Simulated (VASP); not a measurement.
# Li3Au (Fm-3m) in VASP: notebook

Li3Au is run at these levels: LDA; tasks: vibrations by perturbation theory.

Everything below comes from runs of VASP 6.6.1. Logs are shortened: lines on timing, memory, paths and dates and some standing lists are left out, and cuts for length are marked.

## Step 1: The cell of the first run

Symmetry: Fm-3m, No. 225, cubic system. The conventional cell has a = 6.060 Å, b = 6.060 Å, c = 6.060 Å, α = 90.00°, β = 90.00°, γ = 90.00°. Li (site symmetry -43m) has 10 Li at 2.62 to 3.03 Å and 4 Au at 2.62 Å within 3.5 Å. Li (site symmetry m-3m) has 8 Li at 2.62 Å and 6 Au at 3.03 Å within 3.5 Å. Within 3.5 Å of Au (site symmetry m-3m) lie 14 Li at 2.62 to 3.03 Å.

## Step 2: Vibrations by perturbation theory, LDA (13.91 Å³/atom)

Input file INCAR:

```
SYSTEM = Li3Au
PREC = Accurate
ENCUT = 520
EDIFF = 1E-8
ISMEAR = -1
SIGMA = 0.15
LREAL = .False.
LASPH = .True.
NELM = 100
ALGO = Fast
ISIF = 2
LWAVE = .False.
LCHARG = .False.
IBRION = 8
NSW = 1
```

Input file KPOINTS:

```
regular mesh
0
Gamma
  12 12 12
  0 0 0
```

Input file POSCAR:

```
Li3Au
1.0
    0.0000000000      3.0301024432      3.0301024432
    3.0301024432      0.0000000000      3.0301024432
    3.0301024432      3.0301024432      0.0000000000
Li Au
3 1
Direct
    0.2500000000      0.2500000000      0.2500000000
    0.7500000000      0.7500000000      0.7500000000
    0.5000000000      0.5000000000      0.5000000000
    0.0000000000      0.0000000000      0.0000000000
```

Potentials or basis: VASP PAW LDA potentials, release 64 (Li_sv, Au).

Started as:

```bash
cat potpaw_LDA.64/Li_sv/POTCAR potpaw_LDA.64/Au/POTCAR > POTCAR
mpirun -np 1 vasp_std > vasp.out
```

OUTCAR:

```text
SYSTEM = Li3Au
   PREC = Accurate
   ENCUT = 520
   EDIFF = 1E-8
   ISMEAR = -1
   LREAL = .False.
   LASPH = .True.
   NELM = 100
   ISIF = 2
   IBRION = 8
   NSW = 1

 ion  position               nearest neighbor table
   1  0.250  0.250  0.250-   4 2.62   4 2.62   4 2.62   4 2.62
   2  0.750  0.750  0.750-   4 2.62   4 2.62   4 2.62   4 2.62
   3  0.500  0.500  0.500-   4 3.03   4 3.03   4 3.03   4 3.03   4 3.03   4 3.03
   4  0.000  0.000  0.000-   2 2.62   2 2.62   2 2.62   1 2.62   1 2.62   1 2.62   2 2.62   1 2.62
                             3 3.03   3 3.03   3 3.03   3 3.03   3 3.03   3 3.03

  LATTYP: Found a face centered cubic cell.
 ALAT       =     6.0602048864

  Lattice vectors:

 A1 = (   0.0000000000,   3.0301024432,   3.0301024432)
 A2 = (   3.0301024432,   0.0000000000,   3.0301024432)
 A3 = (   3.0301024432,   3.0301024432,   0.0000000000)

Analysis of symmetry for initial positions (statically):
=====================================================================
 Subroutine PRICEL returns:
 Original cell was already a primitive cell.

 Routine SETGRP: Setting up the symmetry group for a
 face centered cubic supercell.

 Subroutine GETGRP returns: Found 48 space group operations
 (whereof 48 operations were pure point group operations)
 out of a pool of 48 trial point group operations.

The static configuration has the point symmetry O_h .

Analysis of symmetry for dynamics (positions and initial velocities):
=====================================================================
 Subroutine PRICEL returns:
 Original cell was already a primitive cell.

 Routine SETGRP: Setting up the symmetry group for a
 face centered cubic supercell.

 Subroutine GETGRP returns: Found 48 space group operations
 (whereof 48 operations were pure point group operations)
 out of a pool of 48 trial point group operations.

The dynamic configuration has the point symmetry O_h .

 Subroutine INISYM returns: Found 48 space group operations
 (whereof 48 operations are pure point group operations),
 and found     1 'primitive' translations

----------------------------------------------------------------------------------------

                                     Primitive cell

  volume of cell :      55.6419

  direct lattice vectors                    reciprocal lattice vectors
     0.000000000  3.030102443  3.030102443    -0.165010923  0.165010923  0.165010923
     3.030102443  0.000000000  3.030102443     0.165010923 -0.165010923  0.165010923
     3.030102443  3.030102443  0.000000000     0.165010923  0.165010923 -0.165010923

  length of vectors
     4.285211971  4.285211971  4.285211971     0.285807302  0.285807302  0.285807302

  position of ions in fractional coordinates (direct lattice)
     0.250000000  0.250000000  0.250000000
     0.750000000  0.750000000  0.750000000
     0.500000000  0.500000000  0.500000000
     0.000000000  0.000000000  0.000000000

  ion indices of the primitive-cell ions
   primitive index   ion index
                 1           1
                 2           2
                 3           3
                 4           4

----------------------------------------------------------------------------------------

 KPOINTS: regular mesh

Automatic generation of k-mesh.
 Grid dimensions read from file:
[... 127 lines left out ...]
      4      -1.9826      2.00000
      5      -0.5119      2.00000
      6      -0.5119      2.00000
      7      -0.5119      2.00000
      8      -0.0566      2.00000
      9      -0.0566      2.00000
     10       8.5109      0.00000
     11       8.5109      0.00000
     12       8.5109      0.00000
     13      10.6243      0.00000
     14      10.6245      0.00000
[... 377 lines left out ...]
      1     -40.9473      2.00000
      2     -40.3757      2.00000
      3     -40.3739      2.00000
      4      -0.8094      2.00000
      5      -0.4596      2.00000
      6      -0.3567      2.00000
      7      -0.0382      2.00000
      8       0.0262      2.00000
      9       0.4826      2.00000
     10       2.5398      1.99998
     11       5.7036      0.00016
     12       6.5112      0.00000
     13       9.8960      0.00000
     14      10.5785      0.00000

 [... further k-points ...]

------------------------ aborting loop because EDIFF is reached ----------------------------------------

  FORCE on cell =-STRESS in cart. coord.  units (eV):
  Direction    XX          YY          ZZ          XY          YZ          ZX
  --------------------------------------------------------------------------------------
  -------------------------------------------------------------------------------------
  Total        0.3063344      0.3063344      0.3063344     -0.0000000      0.0000000      0.0000000
  in kB        8.8207276      8.8207276      8.8207276     -0.0000000      0.0000000      0.0000000
  external PRESSURE =       8.8207276 kB  Pullay stress =       0.0000000 kB

 VOLUME and BASIS-vectors are now :
 -----------------------------------------------------------------------------
  energy-cutoff  :      520.00
  volume of cell :       55.64
      direct lattice vectors                 reciprocal lattice vectors
     0.000000000  3.030102443  3.030102443    -0.165010923  0.165010923  0.165010923
     3.030102443  0.000000000  3.030102443     0.165010923 -0.165010923  0.165010923
     3.030102443  3.030102443  0.000000000     0.165010923  0.165010923 -0.165010923

 POSITION                                       TOTAL-FORCE (eV/Angst)
 -----------------------------------------------------------------------------------
      1.51505      1.51505      1.51505        -0.000000     -0.000000     -0.000000
      4.54515      4.54515      4.54515         0.000000      0.000000      0.000000
      3.03010      3.03010      3.03010         0.000000      0.000000      0.000000
      0.00000      0.00000      0.00000         0.000000      0.000000      0.000000
 -----------------------------------------------------------------------------------
    total drift:                                0.000000     -0.000000      0.000000

  FREE ENERGIE OF THE ION-ELECTRON SYSTEM (eV)
  ---------------------------------------------------
  free  energy   TOTEN  =       -12.2429015082 eV

  energy  without entropy=      -12.1456158505  energy(sigma->0) =      -12.19425868

[... ionic steps 2 to 12 ...]

--------------------------------------- Ionic step       13  -------------------------------------------

 Free energy of the ion-electron system (eV)
  ---------------------------------------------------
  ---------------------------------------------------
  free energy    TOTEN  =        -0.29212855 eV

  energy without entropy =       -0.29212855

------------------------ aborting loop because EDIFF is reached ----------------------------------------

 INTERNAL STRAIN TENSOR  FOR ION    4  DIRECTION 1   (eV/Angst):
 -----------------------------------------------------------------------------
    -0.01851 -0.00000  0.00000
    -0.00000  0.00539  0.00000
     0.00000  0.00000  0.00539

 INTERNAL STRAIN TENSOR FOR ION    4 for displacements in x,y,z  (eV/Angst):
          X           Y           Z          XY          YZ          ZX
  --------------------------------------------------------------------------------
  x     0.00000     0.00000     0.00000     0.00000     0.00000     0.00000
  y     0.00000     0.00000     0.00000     0.00000     0.00000     0.00000
  z     0.00000     0.00000     0.00000     0.00000     0.00000     0.00000

 SECOND DERIVATIVES (NOT SYMMETRIZED)
 ------------------------------------
               1X          1Y          1Z          2X          2Y          2Z          3X          3Y          3Z          4X          4Y          4Z
  1X    -3.476056    0.000000    0.000000    0.710476    0.000000    0.000000    1.077152    0.000000    0.000000    1.688428    0.000000    0.000000
  1Y     0.000000   -3.476056    0.000000    0.000000    0.710476    0.000000    0.000000    1.077152    0.000000    0.000000    1.688428    0.000000
  1Z     0.000000    0.000000   -3.476056    0.000000    0.000000    0.710476    0.000000    0.000000    1.077152    0.000000    0.000000    1.688428
  2X     0.710476    0.000000    0.000000   -3.476056    0.000000    0.000000    1.077152    0.000000    0.000000    1.688428    0.000000    0.000000
  2Y     0.000000    0.710476    0.000000    0.000000   -3.476056    0.000000    0.000000    1.077152    0.000000    0.000000    1.688428    0.000000
  2Z     0.000000    0.000000    0.710476    0.000000    0.000000   -3.476056    0.000000    0.000000    1.077152    0.000000    0.000000    1.688428
  3X     1.093832    0.000000    0.000000    1.093832    0.000000    0.000000   -2.222182    0.000000    0.000000    0.034519    0.000000    0.000000
  3Y     0.000000    1.093832    0.000000    0.000000    1.093832    0.000000    0.000000   -2.222182    0.000000    0.000000    0.034519    0.000000
  3Z     0.000000    0.000000    1.093832    0.000000    0.000000    1.093832    0.000000    0.000000   -2.222182    0.000000    0.000000    0.034519
  4X     1.613674    0.000000    0.000000    1.613674    0.000000    0.000000    0.038898    0.000000    0.000000   -3.266245    0.000000    0.000000
  4Y     0.000000    1.613674    0.000000    0.000000    1.613674    0.000000    0.000000    0.038898    0.000000    0.000000   -3.266245    0.000000
  4Z     0.000000    0.000000    1.613674    0.000000    0.000000    1.613674    0.000000    0.000000    0.038898    0.000000    0.000000   -3.266245

 Eigenvectors and eigenvalues of the dynamical matrix
 ----------------------------------------------------

   1 f  =   12.081445 THz    75.909960 2PiTHz  402.993638 cm-1    49.964821 meV
             X         Y         Z           dx          dy          dz
      1.515051  1.515051  1.515051     0.234447   -0.052410    0.665047
      4.545154  4.545154  4.545154    -0.234447    0.052410   -0.665047
      3.030102  3.030102  3.030102    -0.000000    0.000000    0.000000
      0.000000  0.000000  0.000000    -0.000000    0.000000    0.000000
[... 71 lines left out ...]
  12 f/i=    0.042770 THz     0.268729 2PiTHz    1.426641 cm-1     0.176881 meV
             X         Y         Z           dx          dy          dz
      1.515051  1.515051  1.515051    -0.142399    0.102807   -0.009808
      4.545154  4.545154  4.545154    -0.142399    0.102807   -0.009808
      3.030102  3.030102  3.030102    -0.141519    0.102171   -0.009748
      0.000000  0.000000  0.000000    -0.771192    0.556771   -0.053119

--------------------------------------------------------------------------------------------------------

 ELASTIC MODULI CONTR FROM IONIC RELAXATION (kBar)
 Direction    XX          YY          ZZ          XY          YZ          ZX
 --------------------------------------------------------------------------------
 XX          -0.0000      0.0000      0.0000     -0.0000      0.0000     -0.0000
 YY           0.0000     -0.0000      0.0000     -0.0000     -0.0000      0.0000
 ZZ           0.0000      0.0000     -0.0000      0.0000     -0.0000     -0.0000
 XY          -0.0000     -0.0000      0.0000     -0.3843     -0.0000      0.0000
 YZ           0.0000     -0.0000     -0.0000     -0.0000     -0.3843     -0.0000
 ZX          -0.0000      0.0000     -0.0000      0.0000      0.0000     -0.3843
 --------------------------------------------------------------------------------
```

It took 6.6 min on 1 thread of Intel Xeon 6975P-C (Granite Rapids), shared host; peak memory 0.54 GiB.

What came out:

| Item | Value |
| --- | --- |
| Highest phonon frequency at Γ | 403 cm⁻¹ |

Phonon frequencies in cm⁻¹ (negative: imaginary):
| q point | frequencies |
| --- | --- |
| (0.000, 0.000, 0.000) | -1 -1 -1 199 199 199 398 398 398 403 403 403 |

Caveat: the cutoff is under 1.25 times the usual one of these potentials, so pressure, stress and relaxed cells hold a basis-set (Pulay) error; spin-orbit coupling is left out, which moves the levels of the heavy elements.

## Step 3: Vibrations by perturbation theory, LDA

This run uses another cell than the first one, of 14.19 Å³/atom.

Input file INCAR:

```
SYSTEM = Li3Au
PREC     = Accurate       ! precision mode
ENCUT    = 520            ! plane-wave cutoff, eV
EDIFF    = 1E-8           ! SCF threshold, eV
ISMEAR   = -1             ! smearing method
SIGMA    = 0.15           ! smearing width, eV
LREAL    = .False.        ! projectors in reciprocal space
LASPH    = .True.         ! aspherical terms in the spheres
NELM     = 100            ! most SCF steps
ALGO     = Normal         ! electronic algorithm
ISIF     = 2              ! what is computed and relaxed
LWAVE    = .False.        ! write WAVECAR
LCHARG   = .False.        ! write CHGCAR
IBRION   = 8              ! ionic algorithm
NSW      = 1              ! ionic steps
```

Input file KPOINTS:

```
Automatic mesh
0
Gamma
  12 12 12
  0 0 0
```

Input file POSCAR:

```
Li3Au
1.0
    0.0000000000      3.0505767294      3.0505767294
    3.0505767294      0.0000000000      3.0505767294
    3.0505767294      3.0505767294      0.0000000000
Li Au
3 1
Direct
    0.2500000000      0.2500000000      0.2500000000
    0.7500000000      0.7500000000      0.7500000000
    0.5000000000      0.5000000000      0.5000000000
    0.0000000000      0.0000000000      0.0000000000
```

Potentials or basis: VASP PAW LDA potentials, release 64 (Li_sv, Au).

Started as:

```bash
cat potpaw_LDA.64/Li_sv/POTCAR potpaw_LDA.64/Au/POTCAR > POTCAR
mpirun -np 1 vasp_std > vasp.out
```

OUTCAR:

```text
SYSTEM = Li3Au
   PREC = Accurate
   ENCUT = 520
   EDIFF = 1E-8
   ISMEAR = -1
   LREAL = .False.
   LASPH = .True.
   NELM = 100
   ISIF = 2
   IBRION = 8
   NSW = 1

 ion  position               nearest neighbor table
   1  0.250  0.250  0.250-   4 2.64   4 2.64   4 2.64   4 2.64
   2  0.750  0.750  0.750-   4 2.64   4 2.64   4 2.64   4 2.64
   3  0.500  0.500  0.500-   4 3.05   4 3.05   4 3.05   4 3.05   4 3.05   4 3.05
   4  0.000  0.000  0.000-   1 2.64   2 2.64   2 2.64   2 2.64   2 2.64   1 2.64   1 2.64   1 2.64
                             3 3.05   3 3.05   3 3.05   3 3.05   3 3.05   3 3.05

  LATTYP: Found a face centered cubic cell.
[... 679 lines left out ...]

 Eigenvectors and eigenvalues of the dynamical matrix
 ----------------------------------------------------

   1 f  =   11.766233 THz    73.929423 2PiTHz  392.479289 cm-1    48.661208 meV
             X         Y         Z           dx          dy          dz
      1.525288  1.525288  1.525288    -0.483043   -0.423713   -0.295189
      4.575865  4.575865  4.575865     0.483043    0.423713    0.295189
      3.050577  3.050577  3.050577     0.000000   -0.000000   -0.000000
      0.000000  0.000000  0.000000     0.000000   -0.000000    0.000000
[... 71 lines left out ...]
  12 f/i=    0.035188 THz     0.221093 2PiTHz    1.173746 cm-1     0.145526 meV
             X         Y         Z           dx          dy          dz
      1.525288  1.525288  1.525288     0.169817   -0.044188   -0.016954
      4.575865  4.575865  4.575865     0.169817   -0.044188   -0.016954
      3.050577  3.050577  3.050577     0.169349   -0.044066   -0.016907
      0.000000  0.000000  0.000000     0.917370   -0.238707   -0.091587

--------------------------------------------------------------------------------------------------------

 ELASTIC MODULI CONTR FROM IONIC RELAXATION (kBar)
 Direction    XX          YY          ZZ          XY          YZ          ZX
 --------------------------------------------------------------------------------
 XX          -0.0000     -0.0000     -0.0000     -0.0000     -0.0000      0.0000
 YY          -0.0000     -0.0000      0.0000     -0.0000     -0.0000     -0.0000
 ZZ          -0.0000      0.0000     -0.0000     -0.0000     -0.0000      0.0000
 XY          -0.0000     -0.0000     -0.0000     -0.0011     -0.0000     -0.0000
 YZ          -0.0000     -0.0000     -0.0000     -0.0000     -0.0011     -0.0000
 ZX           0.0000     -0.0000      0.0000     -0.0000     -0.0000     -0.0011
 --------------------------------------------------------------------------------
```

OSZICAR:

```text
N       E                     dE             d eps       ncg     rms          rms(c)
DAV:   1     0.102853551826E+03    0.10285E+03   -0.96537E+03  2032   0.148E+03
[... 81 lines left out ...]
RMM:  11    -0.292386271122E+00    0.43380E-06   -0.33544E-07 11268   0.105E-03    0.228E-05
RMM:  12    -0.292386368383E+00   -0.97261E-07    0.10738E-07 11577   0.635E-04    0.392E-05
RMM:  13    -0.292386265808E+00    0.10257E-06   -0.16284E-07 11962   0.403E-04    0.108E-05
RMM:  14    -0.292386238578E+00    0.27230E-07    0.10018E-07 11577   0.259E-04    0.158E-05
RMM:  15    -0.292386216342E+00    0.22236E-07   -0.93061E-08 11266   0.181E-04    0.667E-06
RMM:  16    -0.292386151056E+00    0.65287E-07    0.70019E-09 11037   0.138E-04    0.194E-06
RMM:  17    -0.292386156063E+00   -0.50075E-08   -0.34704E-08 10788   0.105E-04    0.116E-06
 Linear response finished
```

stdout:

```text
POSCAR found type information on POSCAR LiAu
 POSCAR found :  2 types and       4 ions
 scaLAPACK will be used
 LDA part: xc-table for (Slater(with rela. corr.)+CA(PZ))
 , standard interpolation
 POSCAR, INCAR and KPOINTS ok, starting setup
 FFT: planning ... GRIDC
 FFT: planning ... GRID_SOFT
 FFT: planning ... GRID
 WAVECAR not read
 entering main loop
 Linear response reoptimize wavefunctions to high precision
 Linear response DOF=           3
 Linear response progress:
 first order change of Fermi-energy  -0.88672E-05
 force on displaced ion       1 direction 1 :  -3.293  -0.000  -0.000
 Linear response progress:
 first order change of Fermi-energy   0.27942E-04
 force on displaced ion       3 direction 1 :  -2.101   0.000   0.000
 Linear response progress:
 first order change of Fermi-energy  -0.90839E-05
 force on displaced ion       4 direction 1 :  -2.982   0.000   0.000
 Linear response finished
```

It took 6.7 min on 1 thread of Intel Xeon 6975P-C (Granite Rapids), shared host; peak memory 0.54 GiB.

What came out:

```
Highest phonon frequency at Γ : 392 cm⁻¹
```

Phonon frequencies in cm⁻¹ (negative: imaginary):
| q point | frequencies |
| --- | --- |
| (0.000, 0.000, 0.000) | -1 -1 -1 189 189 189 389 389 389 392 392 392 |

Caveat: the cutoff is under 1.25 times the usual one of these potentials, so pressure, stress and relaxed cells hold a basis-set (Pulay) error; spin-orbit coupling is left out, which moves the levels of the heavy elements.
